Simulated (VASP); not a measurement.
# SiO2 (P3_221) in VASP: further runs

Runs on SiO2. Level: PBE. Tasks: single point.

Program: VASP 6.6.1. These are calculated values, not measurements. Logs are shortened: lines on timing, memory, paths and dates and some standing lists are left out, and cuts for length are marked.

### Step 1. The cell of the first run

The structure is trigonal, space group P3_221 (No. 154). The conventional cell has a = 4.916 Å, b = 4.916 Å, c = 5.408 Å, α = 90.00°, β = 90.00°, γ = 120.00°. Within 2.1 Å of Si (site symmetry 2) lie 4 O at 1.61 Å. O (site symmetry 1) has 2 Si at 1.61 Å within 2.1 Å.

### Step 2. Single point, PBE

INCAR

```
PREC = Accurate
ENCUT = 600
EDIFF = 1E-6
ISMEAR = 0
SIGMA = 0.01
LREAL = F
LASPH = T
NELM = 120
ALGO = Normal
ISIF = 2
LWAVE = F
LCHARG = T
GGA = PE
LELF = T
LVHAR = T
NBANDS = 34
GGA_COMPAT = F
```

KPOINTS

```
Automatic mesh
0
Gamma
  6 6 4
```

POSCAR

```
SiO2
1.0
    4.9163600000      0.0000000000      0.0000000000
   -2.4581800000      4.2576926500      0.0000000000
    0.0000000000      0.0000000000      5.4084000000
Si O
3 6
Direct
    0.4697300000      0.0000000000      0.6666666667
    0.0000000000      0.4697300000      0.3333333333
    0.5302700000      0.5302700000      0.0000000000
    0.4135400000      0.2675800000      0.7855800000
    0.7324200000      0.1459600000      0.4522466700
    0.8540400000      0.5864600000      0.1189133300
    0.2675800000      0.4135400000      0.2144200000
    0.1459600000      0.7324200000      0.5477533300
    0.5864600000      0.8540400000      0.8810866700
```

Potentials or basis: VASP PAW PBE potentials, release 64 (Si, O).

On the command line:

```sh
$ cat potpaw_PBE.64/Si/POTCAR potpaw_PBE.64/O/POTCAR > POTCAR
$ mpirun -np 1 vasp_std > vasp.out
```

OUTCAR:

```text
PREC = Accurate
   ENCUT = 600
   EDIFF = 1E-6
   ISMEAR = 0
   LREAL = F
   LASPH = T
   NELM = 120
   ISIF = 2
   GGA = PE

 ion  position               nearest neighbor table
   1  0.470  0.000  0.667-   4 1.61   8 1.61   5 1.61   9 1.61   3 3.06   2 3.06   3 3.06   2 3.06

   2  0.000  0.470  0.333-   7 1.61   5 1.61   8 1.61   6 1.61   1 3.06   1 3.06   3 3.06   3 3.06

   3  0.530  0.530  0.000-   9 1.61   6 1.61   4 1.61   7 1.61   1 3.06   1 3.06   2 3.06   2 3.06

   4  0.414  0.268  0.786-   1 1.61   3 1.61
   5  0.732  0.146  0.452-   2 1.61   1 1.61
   6  0.854  0.586  0.119-   3 1.61   2 1.61
   7  0.268  0.414  0.214-   2 1.61   3 1.61
   8  0.146  0.732  0.548-   1 1.61   2 1.61
   9  0.586  0.854  0.881-   3 1.61   1 1.61

  LATTYP: Found a hexagonal cell.
 ALAT       =     4.9163600000
 C/A-ratio  =     1.1000821746

  Lattice vectors:

 A1 = (   4.9163600000,   0.0000000000,   0.0000000000)
 A2 = (  -2.4581800000,   4.2576926500,   0.0000000000)
 A3 = (   0.0000000000,   0.0000000000,   5.4084000000)

Analysis of symmetry for initial positions (statically):
=====================================================================
 Subroutine PRICEL returns:
 Original cell was already a primitive cell.

 Routine SETGRP: Setting up the symmetry group for a
 hexagonal supercell.

 Subroutine GETGRP returns: Found  6 space group operations
 (whereof  2 operations were pure point group operations)
 out of a pool of 24 trial point group operations.

The static configuration has the point symmetry C_2 .
 The point group associated with its full space group is D_3 .

Analysis of symmetry for dynamics (positions and initial velocities):
=====================================================================
 Subroutine PRICEL returns:
 Original cell was already a primitive cell.

 Routine SETGRP: Setting up the symmetry group for a
 hexagonal supercell.

 Subroutine GETGRP returns: Found  6 space group operations
 (whereof  2 operations were pure point group operations)
 out of a pool of 24 trial point group operations.

The dynamic configuration has the point symmetry C_2 .
 The point group associated with its full space group is D_3 .

[... 111 lines left out ...]
   EDIFF  = 0.1E-05   stopping-criterion for ELM
   LREAL  =      F    real-space projection
   EDIFFG = 0.1E-04   stopping-criterion for IOM
   NSW    =      0    number of steps for IOM
   IBRION =     -1    ionic relax: 0-MD 1-quasi-New 2-CG
   NFREE  =      0    steps in history (QN), initial steepest desc. (CG)
   ISIF   =      2    stress and relaxation
   ISYM   =      2    0-nonsym 1-usesym 2-fastsym
   POTIM  = 0.5000    time-step for ionic-motion
   TEBEG  =    0.0;   TEEND  =   0.0 temperature during run
   PSTRESS=    0.0 pullay stress
   NELECT =      48.0000    total number of electrons
   NUPDOWN=      -1.0000    fix difference up-down
   EMIN   =  10.00;   EMAX   =-10.00  energy-range for DOS
   EFERMI =   0.00;   METHOD = LEGACY
   ISMEAR =     0;   SIGMA  =   0.01  broadening in eV -4-tet -1-fermi 0-gaus
   EFERMI_NEDOS =   21; number of points for ismear=-14 and -15
   IALGO  =     38    algorithm
   IMIX   =      4    mixing-type and parameters
     AMIX     =   0.40;   BMIX     =  1.00
     AMIX_MAG =   1.60;   BMIX_MAG =  1.00
  volume/ion in A,a.u.               =      12.58        84.89
  Fermi-wavevector in a.u.,A,eV,Ry     =   1.229871  2.324120 20.579945  1.512583
  Thomas-Fermi vector in A             =   2.364742
   LORBIT       =      0    0 simple, 1 ext, 2 COOP (PROOUT), +10 PAW based schemes
   GGA     = PE    functional components
   LHFCALC =     F    Hartree Fock is set to
   AEXX    =    0.0000 exact exchange contribution
   IVDW    =     0    specifies the selected vdW correction
   LEPSILON=     F    determine dielectric tensor
   LRPA    =     F    only Hartree local field effects (RPA)
 non-spin polarized calculation
 Gauss-broadening in eV      SIGMA  =   0.01
  energy-cutoff  :      600.00
  volume of cell :      113.21
 maximum number of plane-waves:      3799
 NGX is ok and might be reduce to    40
   NGX = 19   NGY = 19   NGZ = 21

 number of electron      48.0000007 magnetization

 Free energy of the ion-electron system (eV)
  ---------------------------------------------------
  ext. energy  EPLUGINS =         0.00000000
  ---------------------------------------------------
  free energy    TOTEN  =       -71.05829727 eV

  energy without entropy =      -71.05829727  energy(sigma->0) =      -71.05829727

 E-fermi :   1.1441     XC(G=0):  -9.2011

 val. band max:        1.0873396688   @ k =   0.3333   0.3333   0.0000
 cond. band min:       7.0795972978   @ k =   0.0000   0.0000   0.0000
 fundamental gap:      5.9922576290
 Fermi energy:         1.1440630287

 k-point     1 :       0.0000    0.0000    0.0000
  band No.  band energies     occupation
      1     -18.3544      2.00000
      2     -16.8261      2.00000
      3     -16.8261      2.00000
      4     -16.1836      2.00000
      5     -16.1501      2.00000
      6     -16.1501      2.00000
[... 877 lines left out ...]
     33      12.8316      0.00000
     34      12.8387      0.00000

------------------------ aborting loop because EDIFF is reached ----------------------------------------

  FORCE on cell =-STRESS in cart. coord.  units (eV):
  Direction    XX          YY          ZZ          XY          YZ          ZX
  --------------------------------------------------------------------------------------
  -------------------------------------------------------------------------------------
  Total        4.8123875      4.8123875      4.8033399      0.0000000     -0.0000000      0.0000000
  in kB       68.1058447     68.1058446     67.9778014      0.0000000     -0.0000000      0.0000000
  external PRESSURE =      68.0631636 kB  Pullay stress =       0.0000000 kB

 VOLUME and BASIS-vectors are now :
 -----------------------------------------------------------------------------
  energy-cutoff  :      600.00
  volume of cell :      113.21
      direct lattice vectors                 reciprocal lattice vectors
     4.916360000  0.000000000  0.000000000     0.203402517  0.117434498  0.000000000
    -2.458180000  4.257692650  0.000000000     0.000000000  0.234868996  0.000000000
     0.000000000  0.000000000  5.408400000     0.000000000  0.000000000  0.184897567

 POSITION                                       TOTAL-FORCE (eV/Angst)
 -----------------------------------------------------------------------------------
      2.30936      0.00000      3.60560         0.038554      0.000000      0.000000
     -1.15468      1.99997      1.80280        -0.019277      0.033388     -0.000000
      1.30350      2.25773      0.00000        -0.019277     -0.033388      0.000000
      1.37535      1.13927      4.24873        -0.321115      0.024567     -0.140550
      3.24204      0.62145      2.44593         0.139282     -0.290377     -0.140550
      2.75714      2.49697      0.64313         0.181833      0.265810     -0.140550
      0.29896      1.76073      1.15967         0.181833     -0.265810      0.140550
     -1.08283      3.11842      2.96247        -0.321115     -0.024567      0.140550
      0.78386      3.63624      4.76527         0.139282      0.290377      0.140550
 -----------------------------------------------------------------------------------
    total drift:                               -0.000004     -0.000007      0.000000

  FREE ENERGIE OF THE ION-ELECTRON SYSTEM (eV)
  ---------------------------------------------------
  free  energy   TOTEN  =       -71.0582972653 eV

  energy  without entropy=      -71.0582972653  energy(sigma->0) =      -71.05829727
```

OSZICAR:

```text
N       E                     dE             d eps       ncg     rms          rms(c)
DAV:   1     0.302778955297E+03    0.30278E+03   -0.27333E+04  1632   0.146E+03
DAV:   2    -0.606984648596E+02   -0.36348E+03   -0.35014E+03  2118   0.321E+02
DAV:   3    -0.803857116373E+02   -0.19687E+02   -0.19604E+02  2056   0.774E+01
DAV:   4    -0.806002744669E+02   -0.21456E+00   -0.21434E+00  2024   0.900E+00
DAV:   5    -0.806032668568E+02   -0.29924E-02   -0.29911E-02  2048   0.106E+00    0.257E+01
DAV:   6    -0.710306233695E+02    0.95726E+01   -0.34271E+01  1892   0.315E+01    0.124E+01
DAV:   7    -0.710452029268E+02   -0.14580E-01   -0.10798E+00  2016   0.499E+00    0.443E+00
DAV:   8    -0.710445454676E+02    0.65746E-03   -0.52862E-02  2004   0.170E+00    0.171E+00
DAV:   9    -0.710566722624E+02   -0.12127E-01   -0.27736E-02  1904   0.115E+00    0.329E-01
DAV:  10    -0.710582762148E+02   -0.16040E-02   -0.28512E-03  2010   0.288E-01    0.942E-02
DAV:  11    -0.710582846324E+02   -0.84176E-05   -0.62738E-04  2032   0.152E-01    0.149E-02
DAV:  12    -0.710582944630E+02   -0.98306E-05   -0.20575E-05  2044   0.264E-02    0.130E-02
DAV:  13    -0.710582967181E+02   -0.22551E-05   -0.85273E-06  1960   0.162E-02    0.438E-03
DAV:  14    -0.710582972653E+02   -0.54711E-06   -0.51242E-07  1408   0.416E-03
   1 F= -.71058297E+02 E0= -.71058297E+02  d E =-.832714E-18
```

It took 2.4 min on 1 thread of Intel Xeon 8481C, shared host; peak memory 0.29 GiB.

What came out:

| Quantity | Value |
| --- | --- |
| Free energy | -71.0583 eV |
| Pressure | 6.8 GPa |
| Largest force | 0.351 eV/Å |
| Band gap on the k mesh | 5.99 eV (least direct gap 6.31 eV) |

Forces in eV/Å, atoms in the order of the input:
```
Si   0.039  0.000  0.000
Si  -0.019  0.033  0.000
Si  -0.019 -0.033  0.000
O   -0.321  0.025 -0.141
O    0.139 -0.290 -0.141
O    0.182  0.266 -0.141
O    0.182 -0.266  0.141
O   -0.321 -0.025  0.141
O    0.139  0.290  0.141
```

Levels at points of the mesh, in eV from the valence-band top:
| k point | band 21 | band 22 | band 23 | band 24 | band 25 | band 26 | band 27 | band 28 |
| --- | --- | --- | --- | --- | --- | --- | --- | --- |
| (0.00, 0.00, 0.00) | -1.00 | -0.69 | -0.32 | -0.32 | 5.99 | 9.30 | 9.30 | 9.76 |
| (0.50, 0.00, 0.00) | -1.04 | -0.78 | -0.27 | -0.04 | 8.25 | 9.00 | 9.70 | 9.72 |
| (0.00, 0.00, 0.50) | -1.21 | -0.21 | -0.21 | -0.09 | 7.95 | 7.95 | 9.05 | 9.73 |
| (0.50, 0.00, 0.50) | -0.89 | -0.84 | -0.60 | -0.19 | 8.91 | 9.39 | 9.67 | 9.82 |

Caveat: the cell stands under pressure.

### Step 3. Single point, PBE

This run uses another cell than the first one, of 13.36 Å³/atom.

INCAR

```
ALGO     = Normal         # electronic algorithm
EDIFF    = 1E-6           # SCF threshold, eV
ENCUT    = 600            # plane-wave cutoff, eV
GGA      = PE             # functional
GGA_COMPAT= False        
ISIF     = 2              # what is computed and relaxed
ISMEAR   = 0              # smearing method
LASPH    = True           # aspherical terms in the spheres
LCHARG   = True           # write CHGCAR
LELF     = True           # ELF
LREAL    = False          # projectors in reciprocal space
LVHAR    = True         
LWAVE    = False          # write WAVECAR
NBANDS   = 34             # bands
NELM     = 120            # most SCF steps
PREC     = Accurate       # precision mode
SIGMA    = 0.01           # smearing width, eV
```

KPOINTS

```
k-points
0
Gamma
  6 6 4
```

POSCAR

```
SiO2
1.0
    5.0201391956      0.0000000000      0.0000000000
   -2.5100695978      4.3475680739      0.0000000000
    0.0000000000      0.0000000000      5.5092919985
Si O
3 6
Direct
    0.4765254792     -0.0000000721      0.6666668514
   -0.0000000721      0.4765254792      0.3333331486
    0.5234746519      0.5234746519      0.0000000000
    0.4144610398      0.2557637741      0.7945757264
    0.7442363070      0.1586972740      0.4612424668
    0.8413027332      0.5855388127      0.1279088007
    0.2557637741      0.4144610398      0.2054242736
    0.1586972740      0.7442363070      0.5387575332
    0.5855388127      0.8413027332      0.8720911993
```

Potentials or basis: VASP PAW PBE potentials, release 64 (Si, O).

On the command line:

```sh
$ cat potpaw_PBE.64/Si/POTCAR potpaw_PBE.64/O/POTCAR > POTCAR
$ mpirun -np 1 vasp_std > vasp.out
```

Wall time 2.7 min (1 thread of Intel Xeon 8481C, shared host); peak memory 0.29 GiB.

Results (log left out):

```
Free energy            : -71.1684 eV
Pressure               : -0.1 GPa
Largest force          : 0.012 eV/Å
Band gap on the k mesh : 5.68 eV (least direct gap 6.02 eV)
```

Forces on the atoms (eV/Å):
```
Si  -0.012  0.000  0.000
Si   0.006 -0.010  0.000
Si   0.006  0.010  0.000
O    0.011  0.004  0.004
O   -0.009  0.007  0.004
O   -0.002 -0.011  0.004
O   -0.002  0.011 -0.004
O    0.011 -0.004 -0.004
O   -0.009 -0.007 -0.004
```

Levels at points of the mesh, in eV from the valence-band top:
| k point | band 21 | band 22 | band 23 | band 24 | band 25 | band 26 | band 27 | band 28 |
| --- | --- | --- | --- | --- | --- | --- | --- | --- |
| (0.00, 0.00, 0.00) | -0.94 | -0.50 | -0.33 | -0.33 | 5.68 | 9.08 | 9.08 | 9.34 |
| (0.50, 0.00, 0.00) | -1.02 | -0.80 | -0.26 | -0.01 | 7.84 | 8.62 | 9.44 | 9.51 |
| (0.00, 0.00, 0.50) | -1.13 | -0.13 | -0.13 | -0.12 | 7.58 | 7.58 | 8.78 | 9.56 |
| (0.50, 0.00, 0.50) | -0.84 | -0.76 | -0.60 | -0.21 | 8.39 | 8.96 | 9.40 | 9.57 |

A k mesh can miss the band edges.
